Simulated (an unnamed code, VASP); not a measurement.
GaP in VASP and in the unnamed code

The input POSCAR:

```
GaP
1.0
    0.0000000000      2.3472160896      2.3472160896
    2.3472160896      0.0000000000      2.3472160896
    2.3472160896      2.3472160896      0.0000000000
Ga P
1 1
Direct
    0.0000000000      0.0000000000      0.0000000000
    0.5000000000      0.5000000000      0.5000000000
```

The input INCAR.step1:

```
SYSTEM = GaP
  ALGO = Normal
  EDIFF = 1E-4
  ENCUT = 600
  GGA = PE
  ISMEAR = -1
  LASPH = .True.
  LCHARG = .False.
  LREAL = .False.
  LWAVE = .True.
  NELM = 60
  PREC = Accurate
  SIGMA = 0.05
```

INCAR.step2

```
SYSTEM = GaP
  ALGO = Normal
  EDIFF = 1E-6
  EDIFFG = -0.005
  ENCUT = 600
  IBRION = 2
  ISIF = 3
  ISMEAR = -1
  ISTART = 1
  LASPH = .True.
  LCHARG = .False.
  LMIXTAU = .True.
  LREAL = .False.
  LWAVE = .False.
  METAGGA = R2SCAN
  NELM = 60
  NSW = 60
  PREC = Accurate
  SIGMA = 0.05
```

Contents of KPOINTS:

```
k-points
0
Gamma
  14 14 14
  0 0 0
```

Input for the unnamed code:

```yaml
crystal:
  lattice:
    - [0.0, 2.3472160896, 2.3472160896]
    - [2.3472160896, 0.0, 2.3472160896]
    - [2.3472160896, 2.3472160896, 0.0]
  atoms:
    - { symbol: Ga, position: [0.0, 0.0, 0.0] }
    - { symbol: P, position: [0.5, 0.5, 0.5] }
kpoints:
  mp_grid: { grid: [14, 14, 14] }
scf:
  occupations: { method: fermi_dirac, width: 0.05 }
hamiltonian:
  xc: r2scan
  pseudopotentials: { kind: paw }
output:
  forces: true
  stress: true
relax:
  f_tol: 0.005
  max_steps: 40
  cell: {}
```

Alike in both runs: task relaxation of cell and atoms; functional r2SCAN; k mesh 14 × 14 × 14; occupations fermi-dirac, width 0.05 eV; no spin polarisation.

```csv
,VASP,unnamed code
version,VASP 6.6.1,unnamed code
potentials or method,"VASP PAW PBE potentials, release 64 (Ga_d, P)","PAW with the unnamed code's default frozen-core files, scalar-relativistic"
plane-wave cutoff (eV),600,500
valence electrons in the cell,18,18
```

|  | VASP | unnamed code | unnamed code less VASP |
| --- | --- | --- | --- |
| relaxed volume (Å³/atom) | 16.73 | 16.76 | +0.025 |
| relaxed cell length with the largest relative difference (Å) | 3.617 | 3.619 | +0.0018 |

VASP's potentials were made for PBE, not for r2SCAN.

Noted on VASP's run: the volume moved by over 15 %.

Run times:

|  | VASP | unnamed code |
| --- | --- | --- |
| wall time | not given | 14 s |
| run on | 1 core | 1 thread |
| processor | AMD EPYC 9R45 (Zen 5) | Intel Xeon 6975P-C (Granite Rapids) |
| launch command | `mpirun -np 1 vasp_std > vasp.out` | `dft run input.yaml --threads 1 --pin off --max-ram 2048MiB --backend cpu --events-out ev --progress --plain --runs-dir out` |

Each run was timed once on a host shared with other jobs, which can slow it. The unnamed code's time covers its whole relaxation, of 6 steps. The unnamed code was a development build. These times show the scale of the cost.
